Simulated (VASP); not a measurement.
# W (a cell with a defect): single point with PBE+D3(BJ)

W (a cell with a defect):

```
CELL_PARAMETERS angstrom
6.32000 0.00000 0.00000
0.00000 6.32000 0.00000
0.00000 0.00000 6.32000
ATOMIC_POSITIONS crystal
W 0.75264 0.24736 0.75264
W 0.50000 0.00000 0.00000
W 0.00000 0.50000 0.00000
W 0.00000 0.00000 0.50000
W 0.24736 0.24736 0.24736
W 0.50000 0.50000 0.00000
W 0.50000 0.00000 0.50000
W 0.75264 0.24736 0.24736
W 0.00000 0.50000 0.50000
W 0.24736 0.75264 0.24736
W 0.24736 0.24736 0.75264
W 0.50000 0.50000 0.50000
W 0.75264 0.75264 0.24736
W 0.24736 0.75264 0.75264
W 0.75264 0.75264 0.75264
```

```yaml
Program: VASP 6.6.1
Task: single point
Functional: PBE
Dispersion: D3(BJ)
Potentials_or_basis: VASP PAW PBE potentials, release 64 (W_sv)
Cutoff: 520 eV
k_mesh: 3 × 3 × 3
Occupations: gaussian, width 0.05 eV
Spin: no spin polarisation
```

* Pressure: -6.5 GPa
* Largest force: 0.003 eV/Å
* Band gap on the k mesh: zero (bands 105 and 106 overlap by 0.01 eV)
* Dispersion energy per atom: -0.654 eV

Forces on the atoms (eV/Å):
```
W   -0.002  0.002 -0.002
W    0.000  0.000  0.000
W    0.000  0.000  0.000
W    0.000  0.000  0.000
W    0.002  0.002  0.002
W    0.000  0.000  0.000
W    0.000  0.000  0.000
W   -0.002  0.002  0.002
W    0.000  0.000  0.000
W    0.002 -0.002  0.002
W    0.002  0.002 -0.002
W    0.000  0.000  0.000
W   -0.002 -0.002  0.002
W    0.002 -0.002 -0.002
W   -0.002 -0.002 -0.002
```

Levels at points of the mesh, in eV from the Fermi level:
```tsv
k point	band 102	band 103	band 104	band 105	band 106	band 107	band 108	band 109
(0.00, 0.00, 0.00)	-0.15	-0.06	-0.06	-0.06	1.06	1.06	1.06	1.13
```

Wall time 6 min on 1 thread of Oxide Virtual Turin-like Processor, with other jobs on the host, peak memory 0.32 GiB.

Caveat: spin-orbit coupling is left out, which moves the levels of the heavy elements.
